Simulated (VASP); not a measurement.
# Si4Se3 (R-3m) in VASP: further runs

Si4Se3 is run at these levels: PBE; tasks: single point.

All numbers are computed with VASP 6.6.1; they aren't measurements. Logs are shortened: lines on timing, memory, paths and dates and some standing lists are left out, and cuts for length are marked.

## 1. The cell of the first run

It takes space group R-3m (No. 166, trigonal). The conventional cell has a = 5.987 Å, b = 5.987 Å, c = 13.000 Å, α = 90.00°, β = 90.00°, γ = 120.00°. Si (site symmetry 2/m) has 4 Se at 2.57 to 2.77 Å and 6 Si at 2.99 Å within 3.4 Å. Within 3.2 Å of Si (site symmetry -3m) lie 2 Se at 2.43 Å and 6 Si at 2.99 Å. Se (site symmetry 3m) has 4 Si at 2.43 to 2.57 Å within 3.2 Å. Within 3.7 Å of Se (site symmetry -3m) lie 6 Si at 2.77 Å and 6 Se at 3.47 Å.

The cell was generated, and may not be a known phase.

## 2. Single point, PBE

INCAR

```
SYSTEM = Si4Se3
PREC = Accurate
ENCUT = 500
EDIFF = 1E-6
ISMEAR = 0
SIGMA = 0.2
LREAL = .False.
LASPH = .True.
NELM = 120
ALGO = Normal
ISIF = 2
LWAVE = .False.
LCHARG = .False.
GGA = PE
NBANDS = 26
GGA_COMPAT = .False.
```

KPOINTS

```
Automatic mesh
0
Gamma
  3 3 3
  0 0 0
```

POSCAR

```
Si4Se3
1.0
    2.9936650480      1.7283933214      4.3334386944
   -2.9936650480      1.7283933214      4.3334386944
    0.0000000000     -3.4567866427      4.3334386944
Si Se
4 3
Direct
    0.0000000000      0.0000000000      0.5000000000
    0.5000000000      0.0000000000      0.0000000000
    0.0000000000      0.5000000000      0.0000000000
    0.5000000000      0.5000000000      0.5000000000
    0.3127013557      0.3127013557      0.3127013557
    0.6872986443      0.6872986443      0.6872986443
    0.0000000000      0.0000000000      0.0000000000
```

Potentials or basis: VASP PAW PBE potentials, release 64 (Si, Se).

Started as:

```
$ cat potpaw_PBE.64/Si/POTCAR potpaw_PBE.64/Se/POTCAR > POTCAR
$ mpirun -np 1 vasp_std > vasp.out
```

OUTCAR:

```text
SYSTEM = Si4Se3
   PREC = Accurate
   ENCUT = 500
   EDIFF = 1E-6
   ISMEAR = 0
   LREAL = .False.
   LASPH = .True.
   NELM = 120
   ISIF = 2
   GGA = PE

 ion  position               nearest neighbor table
   1  0.000  0.000  0.500-   5 2.57   6 2.57   7 2.77   7 2.77   4 2.99   4 2.99   3 2.99   3 2.99
                             2 2.99   2 2.99
   2  0.500  0.000  0.000-   5 2.57   6 2.57   7 2.77   7 2.77   3 2.99   3 2.99   4 2.99   1 2.99
                             4 2.99   1 2.99
   3  0.000  0.500  0.000-   5 2.57   6 2.57   7 2.77   7 2.77   2 2.99   2 2.99   1 2.99   4 2.99
                             1 2.99   4 2.99
   4  0.500  0.500  0.500-   5 2.43   6 2.43   1 2.99   1 2.99   2 2.99   2 2.99   3 2.99   3 2.99

   5  0.313  0.313  0.313-   4 2.43   3 2.57   2 2.57   1 2.57
   6  0.687  0.687  0.687-   4 2.43   3 2.57   2 2.57   1 2.57
   7  0.000  0.000  0.000-   2 2.77   3 2.77   3 2.77   2 2.77   1 2.77   1 2.77

  LATTYP: Found a trigonal (rhomboedric) cell.
 ALAT       =     5.5432900710
 COS(alpha) =     0.4166876128

  Lattice vectors:

 A1 = (   2.9936650480,   1.7283933214,   4.3334386944)
 A2 = (  -2.9936650480,   1.7283933214,   4.3334386944)
 A3 = (   0.0000000000,  -3.4567866427,   4.3334386944)

Analysis of symmetry for initial positions (statically):
=====================================================================
 Subroutine PRICEL returns:
 Original cell was already a primitive cell.

 Routine SETGRP: Setting up the symmetry group for a
 trigonal (rhombohedral) supercell.

 Subroutine GETGRP returns: Found 12 space group operations
 (whereof 12 operations were pure point group operations)
 out of a pool of 12 trial point group operations.

The static configuration has the point symmetry D_3d.

Analysis of symmetry for dynamics (positions and initial velocities):
=====================================================================
 Subroutine PRICEL returns:
 Original cell was already a primitive cell.

 Routine SETGRP: Setting up the symmetry group for a
 trigonal (rhombohedral) supercell.

 Subroutine GETGRP returns: Found 12 space group operations
 (whereof 12 operations were pure point group operations)
 out of a pool of 12 trial point group operations.

The dynamic configuration has the point symmetry D_3d.

 Subroutine INISYM returns: Found 12 space group operations
 (whereof 12 operations are pure point group operations),
 and found     1 'primitive' translations

[... 89 lines left out ...]
   IBRION =     -1    ionic relax: 0-MD 1-quasi-New 2-CG
   NFREE  =      0    steps in history (QN), initial steepest desc. (CG)
   ISIF   =      2    stress and relaxation
   ISYM   =      2    0-nonsym 1-usesym 2-fastsym
   POTIM  = 0.5000    time-step for ionic-motion
   TEBEG  =    0.0;   TEEND  =   0.0 temperature during run
   PSTRESS=    0.0 pullay stress
   NELECT =      34.0000    total number of electrons
   NUPDOWN=      -1.0000    fix difference up-down
   EMIN   =  10.00;   EMAX   =-10.00  energy-range for DOS
   EFERMI =   0.00;   METHOD = LEGACY
   ISMEAR =     0;   SIGMA  =   0.20  broadening in eV -4-tet -1-fermi 0-gaus
   EFERMI_NEDOS =   21; number of points for ismear=-14 and -15
   IALGO  =     38    algorithm
   IMIX   =      4    mixing-type and parameters
     AMIX     =   0.40;   BMIX     =  1.00
     AMIX_MAG =   1.60;   BMIX_MAG =  1.00
  volume/ion in A,a.u.               =      19.22       129.70
  Fermi-wavevector in a.u.,A,eV,Ry     =   1.035042  1.955945 14.576079  1.071312
  Thomas-Fermi vector in A             =   2.169366
   LORBIT       =      0    0 simple, 1 ext, 2 COOP (PROOUT), +10 PAW based schemes
   GGA     = PE    functional components
   LHFCALC =     F    Hartree Fock is set to
   AEXX    =    0.0000 exact exchange contribution
   IVDW    =     0    specifies the selected vdW correction
   LEPSILON=     F    determine dielectric tensor
   LRPA    =     F    only Hartree local field effects (RPA)
 non-spin polarized calculation
 Gauss-broadening in eV      SIGMA  =   0.20
  energy-cutoff  :      500.00
  volume of cell :      134.53
 maximum number of plane-waves:      3433
   NGX = 21   NGY = 21   NGZ = 21

 number of electron      33.9999998 magnetization

 Free energy of the ion-electron system (eV)
  ---------------------------------------------------
  ext. energy  EPLUGINS =         0.00000000
  ---------------------------------------------------
  free energy    TOTEN  =       -29.58812962 eV

  energy without entropy =      -29.48840257  energy(sigma->0) =      -29.53826609

 E-fermi :   6.2978     XC(G=0): -10.2503

 val. band max:        6.2872873496   @ k =   0.3333  -0.0000   0.0000
 cond. band min:       6.3308374046   @ k =  -0.3333   0.3333   0.0000
 fundamental gap:      0.0435500550
 Fermi energy:         6.2978361221

 k-point     1 :       0.0000    0.0000    0.0000
  band No.  band energies     occupation
      1      -8.7703      2.00000
      2      -6.7840      2.00000
      3      -6.3864      2.00000
      4      -1.3149      2.00000
      5      -0.7337      2.00000
      6      -0.4695      2.00000
[... 163 lines left out ...]
     25      10.4067      0.00000
     26      10.4835      0.00000

------------------------ aborting loop because EDIFF is reached ----------------------------------------

  FORCE on cell =-STRESS in cart. coord.  units (eV):
  Direction    XX          YY          ZZ          XY          YZ          ZX
  --------------------------------------------------------------------------------------
  -------------------------------------------------------------------------------------
  Total       -0.1873631     -0.1873631     -0.0998505      0.0000000     -0.0000000      0.0000000
  in kB       -2.2313356     -2.2313356     -1.1891346      0.0000000     -0.0000000      0.0000000
  external PRESSURE =      -1.8839353 kB  Pullay stress =       0.0000000 kB

 VOLUME and BASIS-vectors are now :
 -----------------------------------------------------------------------------
  energy-cutoff  :      500.00
  volume of cell :      134.53
      direct lattice vectors                 reciprocal lattice vectors
     2.993665048  1.728393321  4.333438694     0.167019353  0.096428669  0.076921207
    -2.993665048  1.728393321  4.333438694    -0.167019353  0.096428669  0.076921207
     0.000000000 -3.456786643  4.333438694     0.000000000 -0.192857337  0.076921207

 POSITION                                       TOTAL-FORCE (eV/Angst)
 -----------------------------------------------------------------------------------
      0.00000     -1.72839      2.16672        -0.000000     -0.000000      0.000000
      1.49683      0.86420      2.16672         0.000000     -0.000000      0.000000
     -1.49683      0.86420      2.16672         0.000000     -0.000000      0.000000
      0.00000      0.00000      6.50016        -0.000000     -0.000000      0.000000
      0.00000      0.00000      4.06522        -0.000000      0.000000      0.001488
      0.00000      0.00000      8.93510        -0.000000     -0.000000     -0.001488
      0.00000      0.00000      0.00000        -0.000000     -0.000000      0.000000
 -----------------------------------------------------------------------------------
    total drift:                                0.000000      0.000000     -0.000000

  FREE ENERGIE OF THE ION-ELECTRON SYSTEM (eV)
  ---------------------------------------------------
  free  energy   TOTEN  =       -29.5881296202 eV

  energy  without entropy=      -29.4884025669  energy(sigma->0) =      -29.53826609
```

stdout:

```text
POSCAR found type information on POSCAR SiSe
 POSCAR found :  2 types and       7 ions
 scaLAPACK will be used
 LDA part: xc-table for (Slater+PW92), standard interpolation
 POSCAR, INCAR and KPOINTS ok, starting setup
 FFT: planning ... GRIDC
 FFT: planning ... GRID_SOFT
 FFT: planning ... GRID
 WAVECAR not read
 entering main loop
```

Wall time 34 s (1 thread of Intel Xeon 8259CL, shared host); peak memory 0.24 GiB.

Results:

```yaml
Free_energy: -29.5881 eV
Pressure: -0.2 GPa
Band_gap_on_the_k_mesh: zero (bands 17 and 18 overlap by 0.10 eV)
```

Stress tensor (GPa, compression positive):
```
-0.22  0.00  0.00
 0.00 -0.22  0.00
 0.00  0.00 -0.12
```

Levels at points of the mesh, in eV from the Fermi level:
| k point | band 15 | band 16 | band 17 | band 18 | band 19 | band 20 |
| --- | --- | --- | --- | --- | --- | --- |
| (0.00, 0.00, 0.00) | -2.35 | -0.56 | -0.56 | 1.60 | 2.16 | 4.05 |

Caveat: the k points lie up to 0.43 Å⁻¹ apart.

## 3. Single point, PBE

This run uses another cell than the first one, of 20.64 Å³/atom.

INCAR

```
SYSTEM = Si4Se3
PREC = Accurate ; ENCUT = 500
EDIFF = 1E-6 ; ISMEAR = 0
SIGMA = 0.2 ; LREAL = .False.
LASPH = .True. ; NELM = 120
ALGO = Normal ; ISIF = 2
LWAVE = .False. ; LCHARG = .False.
GGA = PE ; NBANDS = 26
GGA_COMPAT = .False.
```

KPOINTS

```
regular mesh
0
Gamma
  3 3 3
  0 0 0
```

POSCAR

```
Si4Se3
1.0
    3.1520749063      1.8198512941      4.1974032342
   -3.1520749063      1.8198512941      4.1974032342
    0.0000000000     -3.6397025928      4.1974032322
Si Se
4 3
Direct
    0.5000000000      0.5000000000      0.0000000000
    0.0000000000      0.5000000000      0.5000000000
    0.5000000000      0.0000000000      0.5000000000
    0.5000000000      0.5000000000      0.5000000000
    0.8019252494      0.8019252494      0.8019252494
    0.1980747506      0.1980747506      0.1980747506
    0.0000000000      0.0000000000      0.0000000000
```

Potentials or basis: VASP PAW PBE potentials, release 64 (Si, Se).

Started as:

```
$ cat potpaw_PBE.64/Si/POTCAR potpaw_PBE.64/Se/POTCAR > POTCAR
$ mpirun -np 1 vasp_std > vasp.out
```

It took 47 s on 1 thread of Intel Xeon 8259CL, shared host; peak memory 0.24 GiB.

It converged, with:

```
Free energy            : -28.6030 eV
Pressure               : 0.1 GPa
Band gap on the k mesh : zero (bands 17 and 18 overlap by 0.67 eV)
```

Forces on the atoms (eV/Å):
```
Si   0.000  0.000  0.000
Si   0.000  0.000  0.000
Si   0.000  0.000  0.000
Si   0.000  0.000  0.000
Se   0.000  0.000  0.002
Se   0.000  0.000 -0.002
Se   0.000  0.000  0.000
```

Levels at points of the mesh, in eV from the Fermi level:
```tsv
k point	band 15	band 16	band 17	band 18	band 19	band 20
(0.00, 0.00, 0.00)	-1.96	-0.93	-0.93	0.52	1.51	3.31
```

Caveat: the k points lie up to 0.42 Å⁻¹ apart, too coarse for converged energies and pressures of a metal.

## 4. Single point, PBE

This run uses another cell than the first one, of 21.57 Å³/atom.

INCAR

```
ALGO = Normal
EDIFF = 1E-6
ENCUT = 500
GGA = PE
GGA_COMPAT = F
ISIF = 2
ISMEAR = 0
LASPH = T
LCHARG = F
LREAL = F
LWAVE = F
NBANDS = 26
NELM = 120
PREC = Accurate
SIGMA = 0.2
```

KPOINTS

```
k-points
0
Gamma
  3 3 3
```

POSCAR

```
Si4Se3
1.0
    3.5247591096      2.0350206207      3.5082868086
   -3.5247591096      2.0350206207      3.5082868086
    0.0000000000     -4.0700412415      3.5082868086
Si Se
4 3
Direct
    0.5000000000      0.5000000000      0.0000000000
    0.0000000000      0.5000000000      0.5000000000
    0.5000000000      0.0000000000      0.5000000000
    0.0000000000      0.0000000000      0.0000000000
    0.0000000000      0.0000000000      0.5000000000
    0.5000000000      0.0000000000      0.0000000000
    0.0000000000      0.5000000000      0.0000000000
```

Started as:

```
$ cat potpaw_PBE.64/Si/POTCAR potpaw_PBE.64/Se/POTCAR > POTCAR
$ mpirun -np 1 vasp_std > vasp.out
```

Wall time 39 s (1 thread of Intel Xeon 8259CL, shared host); peak memory 0.23 GiB.

It converged, with:

| Quantity | Value |
| --- | --- |
| Free energy | -29.3610 eV |
| Pressure | 0.7 GPa |
| Band gap on the k mesh | 0.11 eV (least direct gap 0.55 eV) |

Stress tensor (GPa, compression positive):
```
0.82 0.00 0.00
0.00 0.82 0.00
0.00 0.00 0.32
```

Levels at points of the mesh, in eV from the valence-band top:
```tsv
k point	band 14	band 15	band 16	band 17	band 18	band 19	band 20	band 21
(0.00, 0.00, 0.00)	-3.40	-2.39	-2.39	-0.20	2.44	2.44	2.66	2.93
```

A k mesh can miss the band edges.

## 5. The runs side by side

```csv
cell,gap on the mesh (eV),pressure (GPa)
"a = 5.543 Å, angles 65.4°, 7 atoms, atomic positions A",none,-0.2
"a = 5.556 Å, angles 69.1°, 7 atoms, atomic positions B",none,0.1
"a = 5.373 Å, angles 82.0°, 7 atoms, atomic positions C",0.11,0.7
```

Alike in all rows: task single point; level PBE; potentials or basis VASP PAW PBE potentials, release 64 (Si, Se); no spin polarisation; k mesh 3 × 3 × 3; cutoff (eV) 500; smearing gaussian 0.2 eV.

Caveats: some runs use coarse meshes.

Total energies depend on the potentials used, so only differences within one code and one set of settings carry meaning.

The gap in the log of VASP goes by the Fermi energy; the results here count the filled bands.